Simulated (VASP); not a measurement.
# Si7B (P-6m2) in VASP: single point with PBE

Aim: the single point of Si7B with PBE.

Program: VASP 6.6.1. These are calculated values, not measurements. Logs are shortened: lines on timing, memory, paths and dates and some standing lists are left out, and cuts for length are marked.

### Step 1. The cell of the first run

Symmetry: P-6m2, No. 187, hexagonal system. Conventional cell: a = 5.082 Å, b = 5.082 Å, c = 6.349 Å, α = 90.00°, β = 90.00°, γ = 120.00°. Within 3.2 Å of Si (site symmetry m) lie 6 Si at 2.44 to 2.60 Å and 2 B at 2.82 Å. Within 3.2 Å of Si (site symmetry -6m2) lie 6 Si at 2.46 Å. B (site symmetry -6m2) has 12 Si at 2.82 Å within 3.7 Å.

The cell was generated, and may not be a known phase.

### Step 2. Single point, PBE

INCAR

```
PREC     = Accurate       # precision mode
ENCUT    = 500            # plane-wave cutoff, eV
EDIFF    = 1E-6           # SCF threshold, eV
ISMEAR   = 0              # smearing method
SIGMA    = 0.2            # smearing width, eV
LREAL    = False          # projectors in reciprocal space
LASPH    = True           # aspherical terms in the spheres
NELM     = 120            # most SCF steps
ALGO     = Normal         # electronic algorithm
ISIF     = 2              # what is computed and relaxed
LWAVE    = False          # write WAVECAR
LCHARG   = False          # write CHGCAR
GGA      = PE             # functional
NBANDS   = 26             # bands
GGA_COMPAT= False
```

KPOINTS

```
regular mesh
0
Gamma
  4 4 3
```

POSCAR

```
Si7B
1.0
    5.0819064134      0.0000000000      0.0000000000
   -2.5409532067      4.4010600536      0.0000000000
    0.0000000000      0.0000000000      6.3488821552
Si B
7 1
Direct
    0.5035675496      0.4964324504      0.3075691757
    0.5035675496      0.0071350993      0.3075691757
    0.9928649007      0.4964324504      0.3075691757
    0.5035675496      0.4964324504      0.6924308243
    0.5035675496      0.0071350993      0.6924308243
    0.9928649007      0.4964324504      0.6924308243
    0.3333333333      0.6666666667      0.0000000000
    0.0000000000      0.0000000000      0.5000000000
```

Potentials or basis: VASP PAW PBE potentials, release 64 (Si, B).

The run is started by

```
$ cat potpaw_PBE.64/Si/POTCAR potpaw_PBE.64/B/POTCAR > POTCAR
$ mpirun -np 1 vasp_std > vasp.out
```

OUTCAR:

```text
PREC = Accurate
   ENCUT = 500
   EDIFF = 1E-6
   ISMEAR = 0
   LREAL = False
   LASPH = True
   NELM = 120
   ISIF = 2
   GGA = PE

 ion  position               nearest neighbor table
   1  0.504  0.496  0.308-   4 2.44   7 2.46   2 2.49   3 2.49   2 2.60   3 2.60
   2  0.504  0.007  0.308-   5 2.44   7 2.46   1 2.49   3 2.49   1 2.60   3 2.60
   3  0.993  0.496  0.308-   6 2.44   7 2.46   2 2.49   1 2.49   2 2.60   1 2.60
   4  0.504  0.496  0.692-   1 2.44   7 2.46   5 2.49   6 2.49   5 2.60   6 2.60
   5  0.504  0.007  0.692-   2 2.44   7 2.46   6 2.49   4 2.49   4 2.60   6 2.60
   6  0.993  0.496  0.692-   3 2.44   7 2.46   5 2.49   4 2.49   5 2.60   4 2.60
   7  0.333  0.667  0.000-   2 2.46   5 2.46   3 2.46   6 2.46   1 2.46   4 2.46
   8  0.000  0.000  0.500-

  LATTYP: Found a hexagonal cell.
 ALAT       =     5.0819064134
 C/A-ratio  =     1.2493111126

  Lattice vectors:

 A1 = (   5.0819064134,   0.0000000000,   0.0000000000)
 A2 = (  -2.5409532067,   4.4010600536,   0.0000000000)
 A3 = (   0.0000000000,   0.0000000000,   6.3488821552)

Analysis of symmetry for initial positions (statically):
=====================================================================
 Subroutine PRICEL returns:
 Original cell was already a primitive cell.

 Routine SETGRP: Setting up the symmetry group for a
 hexagonal supercell.

 Subroutine GETGRP returns: Found 12 space group operations
 (whereof 12 operations were pure point group operations)
 out of a pool of 24 trial point group operations.

The static configuration has the point symmetry D_3h.

Analysis of symmetry for dynamics (positions and initial velocities):
=====================================================================
 Subroutine PRICEL returns:
 Original cell was already a primitive cell.

 Routine SETGRP: Setting up the symmetry group for a
 hexagonal supercell.

 Subroutine GETGRP returns: Found 12 space group operations
 (whereof 12 operations were pure point group operations)
 out of a pool of 24 trial point group operations.

The dynamic configuration has the point symmetry D_3h.

 Subroutine INISYM returns: Found 12 space group operations
 (whereof 12 operations are pure point group operations),
 and found     1 'primitive' translations

----------------------------------------------------------------------------------------

                                     Primitive cell

  volume of cell :     141.9977

  direct lattice vectors                    reciprocal lattice vectors
     5.081906413  0.000000000  0.000000000     0.196776548  0.113608993  0.000000000
    -2.540953207  4.401060054  0.000000000     0.000000000  0.227217986  0.000000000
     0.000000000  0.000000000  6.348882155     0.000000000  0.000000000  0.157508042

  length of vectors
     5.081906413  5.081906413  6.348882155     0.227217986  0.227217986  0.157508042

  position of ions in fractional coordinates (direct lattice)
     0.503567550  0.496432450  0.307569176
     0.503567550  0.007135099  0.307569176
     0.992864901  0.496432450  0.307569176
     0.503567550  0.496432450  0.692430824
     0.503567550  0.007135099  0.692430824
     0.992864901  0.496432450  0.692430824
     0.333333333  0.666666667  0.000000000
     0.000000000  0.000000000  0.500000000

  ion indices of the primitive-cell ions
   primitive index   ion index
                 1           1
                 2           2
                 3           3
                 4           4
                 5           5
                 6           6
                 7           7
                 8           8

----------------------------------------------------------------------------------------

 KPOINTS: regular mesh

Automatic generation of k-mesh.
 Grid dimensions read from file:
 generate k-points for:    4    4    3

 Generating k-lattice:

  Cartesian coordinates                     Fractional coordinates (reciprocal lattice)
     0.049194137  0.028402248  0.000000000     0.250000000  0.000000000  0.000000000
     0.000000000  0.056804496  0.000000000     0.000000000  0.250000000  0.000000000
     0.000000000  0.000000000  0.052502681     0.000000000  0.000000000  0.333333333

  Length of vectors
     0.056804496  0.056804496  0.052502681

  Shift w.r.t. Gamma in fractional coordinates (k-lattice)
     0.000000000  0.000000000  0.000000000

 Subroutine IBZKPT returns following result:
 ===========================================

 Found      8 irreducible k-points:

 Following reciprocal coordinates:
            Coordinates               Weight
  0.000000  0.000000  0.000000      1.000000
  0.250000  0.000000  0.000000      6.000000
  0.500000  0.000000  0.000000      3.000000
  0.250000  0.250000  0.000000      6.000000
  0.000000  0.000000  0.333333      2.000000
  0.250000  0.000000  0.333333     12.000000
  0.500000  0.000000  0.333333      6.000000
  0.250000  0.250000  0.333333     12.000000
   k-points           NKPTS =      8   k-points in BZ     NKDIM =      8   number of bands    NBANDS=     26
   number of dos      NEDOS =    301   number of ions     NIONS =      8
   total plane-waves  NPLWV =  76800
   dimension x,y,z NGX =    40 NGY =   40 NGZ =   48
   dimension x,y,z NGXF=    80 NGYF=   80 NGZF=   96
   ions per type =               7   1
   NGX,Y,Z   is equivalent  to a cutoff of  13.09, 13.09, 12.57 a.u.
   NGXF,Y,Z  is equivalent  to a cutoff of  26.17, 26.17, 25.14 a.u.
 SYSTEM =  unknown system
   PREC   = accura    normal or accurate (medium, high low for compatibility)
   ISTART =      0    job   : 0-new  1-cont  2-samecut
   ICHARG =      2    charge: 1-file 2-atom 10-const
   ISPIN  =      1    spin polarized calculation?
   LNONCOLLINEAR =      F non collinear calculations
   LSORBIT =      F    spin-orbit coupling
   LASPH  =      T    aspherical Exc in radial PAW
   ENCUT  =  500.0 eV  36.75 Ry    6.06 a.u.   9.27  9.27 11.58*2*pi/ulx,y,z
   NELM   =    120;   NELMIN=  2; NELMDL= -5     # of ELM steps
   EDIFF  = 0.1E-05   stopping-criterion for ELM
   LREAL  =      F    real-space projection
   EDIFFG = 0.1E-04   stopping-criterion for IOM
   NSW    =      0    number of steps for IOM
   IBRION =     -1    ionic relax: 0-MD 1-quasi-New 2-CG
   NFREE  =      0    steps in history (QN), initial steepest desc. (CG)
   ISIF   =      2    stress and relaxation
   ISYM   =      2    0-nonsym 1-usesym 2-fastsym
   POTIM  = 0.5000    time-step for ionic-motion
   TEBEG  =    0.0;   TEEND  =   0.0 temperature during run
   PSTRESS=    0.0 pullay stress
   NELECT =      31.0000    total number of electrons
   NUPDOWN=      -1.0000    fix difference up-down
   EMIN   =  10.00;   EMAX   =-10.00  energy-range for DOS
   EFERMI =   0.00;   METHOD = LEGACY
   ISMEAR =     0;   SIGMA  =   0.20  broadening in eV -4-tet -1-fermi 0-gaus
   EFERMI_NEDOS =   21; number of points for ismear=-14 and -15
   IALGO  =     38    algorithm
   IMIX   =      4    mixing-type and parameters
     AMIX     =   0.40;   BMIX     =  1.00
     AMIX_MAG =   1.60;   BMIX_MAG =  1.00
  volume/ion in A,a.u.               =      17.75       119.78
  Fermi-wavevector in a.u.,A,eV,Ry     =   0.985753  1.862804 13.220916  0.971710
  Thomas-Fermi vector in A             =   2.117084
   LORBIT       =      0    0 simple, 1 ext, 2 COOP (PROOUT), +10 PAW based schemes
   GGA     = PE    functional components
   LHFCALC =     F    Hartree Fock is set to
   AEXX    =    0.0000 exact exchange contribution
   IVDW    =     0    specifies the selected vdW correction
   LEPSILON=     F    determine dielectric tensor
   LRPA    =     F    only Hartree local field effects (RPA)
 non-spin polarized calculation
 Gauss-broadening in eV      SIGMA  =   0.20
  energy-cutoff  :      500.00
  volume of cell :      142.00
 maximum number of plane-waves:      3641
 NGX is ok and might be reduce to    40

 number of electron      30.9999999 magnetization

 Free energy of the ion-electron system (eV)
  ---------------------------------------------------
  ext. energy  EPLUGINS =         0.00000000
  ---------------------------------------------------
  free energy    TOTEN  =       -37.85420895 eV

  energy without entropy =      -37.76166006  energy(sigma->0) =      -37.80793450

 E-fermi :   6.2965     XC(G=0):  -9.7472

 val. band max:        6.2163279556   @ k =   0.2500   0.0000   0.3333
 cond. band min:       6.3813334840   @ k =   0.2500   0.2500   0.3333
 fundamental gap:      0.1650055284
 Fermi energy:         6.2964978074

 k-point     1 :       0.0000    0.0000    0.0000
  band No.  band energies     occupation
      1      -6.8411      2.00000
      2      -3.9270      2.00000
      3      -2.6305      2.00000
      4      -0.0640      2.00000
      5      -0.0640      2.00000
      6       0.1212      2.00000
[... 18 lines left out ...]
     25      12.4920      0.00000
     26      12.8143      0.00000

 k-point     2 :       0.2500    0.0000    0.0000
  band No.  band energies     occupation
      1      -6.4487      2.00000
      2      -3.5583      2.00000
      3      -3.2814      2.00000
      4      -1.5170      2.00000
      5      -0.7481      2.00000
      6      -0.2486      2.00000
[... 18 lines left out ...]
     25      10.8946      0.00000
     26      11.8898      0.00000

 k-point     3 :       0.5000    0.0000    0.0000
  band No.  band energies     occupation
      1      -5.6786      2.00000
      2      -4.5493      2.00000
      3      -2.8840      2.00000
      4      -1.6408      2.00000
      5      -1.5307      2.00000
      6      -1.1336      2.00000
[... 108 lines left out ...]
 k-point     7 :       0.5000    0.0000    0.3333
  band No.  band energies     occupation
      1      -5.3732      2.00000
      2      -4.4670      2.00000
      3      -3.9715      2.00000
      4      -2.0968      2.00000
      5      -0.9707      2.00000
      6      -0.6784      2.00000
[... 18 lines left out ...]
     25      10.6501      0.00000
     26      10.9782      0.00000

 k-point     8 :       0.2500    0.2500    0.3333
  band No.  band energies     occupation
      1      -5.4591      2.00000
      2      -4.3440      2.00000
      3      -3.7534      2.00000
      4      -2.2559      2.00000
      5      -1.9708      2.00000
      6       0.5200      2.00000
[... 18 lines left out ...]
     25      10.7946      0.00000
     26      11.2022      0.00000

------------------------ aborting loop because EDIFF is reached ----------------------------------------

  FORCE on cell =-STRESS in cart. coord.  units (eV):
  Direction    XX          YY          ZZ          XY          YZ          ZX
  --------------------------------------------------------------------------------------
  -------------------------------------------------------------------------------------
  Total        0.0165941      0.0165941     -0.4722260      0.0000000      0.0000000      0.0000000
  in kB        0.1872334      0.1872334     -5.3281849      0.0000000      0.0000000      0.0000000
  external PRESSURE =      -1.6512394 kB  Pullay stress =       0.0000000 kB

 VOLUME and BASIS-vectors are now :
 -----------------------------------------------------------------------------
  energy-cutoff  :      500.00
  volume of cell :      142.00
      direct lattice vectors                 reciprocal lattice vectors
     5.081906413  0.000000000  0.000000000     0.196776548  0.113608993  0.000000000
    -2.540953207  4.401060054  0.000000000     0.000000000  0.227217986  0.000000000
     0.000000000  0.000000000  6.348882155     0.000000000  0.000000000  0.157508042

 POSITION                                       TOTAL-FORCE (eV/Angst)
 -----------------------------------------------------------------------------------
      1.29767      2.18483      1.95272        -0.010373      0.005989      0.042250
      2.54095      0.03140      1.95272         0.000000     -0.011978      0.042250
      3.78423      2.18483      1.95272         0.010373      0.005989      0.042250
      1.29767      2.18483      4.39616        -0.010373      0.005989     -0.042250
      2.54095      0.03140      4.39616         0.000000     -0.011978     -0.042250
      3.78423      2.18483      4.39616         0.010373      0.005989     -0.042250
     -0.00000      2.93404      0.00000         0.000000     -0.000000      0.000000
      0.00000      0.00000      3.17444         0.000000     -0.000000      0.000000
 -----------------------------------------------------------------------------------
    total drift:                                0.000000     -0.000000     -0.000000

  FREE ENERGIE OF THE ION-ELECTRON SYSTEM (eV)
  ---------------------------------------------------
  free  energy   TOTEN  =       -37.8542089450 eV

  energy  without entropy=      -37.7616600576  energy(sigma->0) =      -37.80793450
```

Wall time 29 s (1 thread of Intel Xeon 8481C, shared host); peak memory 0.26 GiB.

What came out:

| Property | Result |
| --- | --- |
| Free energy | -37.8542 eV |
| Pressure | -0.2 GPa |
| Largest force | 0.044 eV/Å |
| Band gap on the k mesh | zero (an odd number of electrons rules out a gap without spin polarisation) |

Forces in eV/Å, atoms in the order of the input:
```
Si  -0.010  0.006  0.042
Si   0.000 -0.012  0.042
Si   0.010  0.006  0.042
Si  -0.010  0.006 -0.042
Si   0.000 -0.012 -0.042
Si   0.010  0.006 -0.042
Si   0.000  0.000  0.000
B    0.000  0.000  0.000
```

Caveat: an odd number of electrons without spin polarisation forces a metal; a magnetic or distorted state may lie lower.

The gap in the log of VASP goes by the Fermi energy; the results here count the filled bands.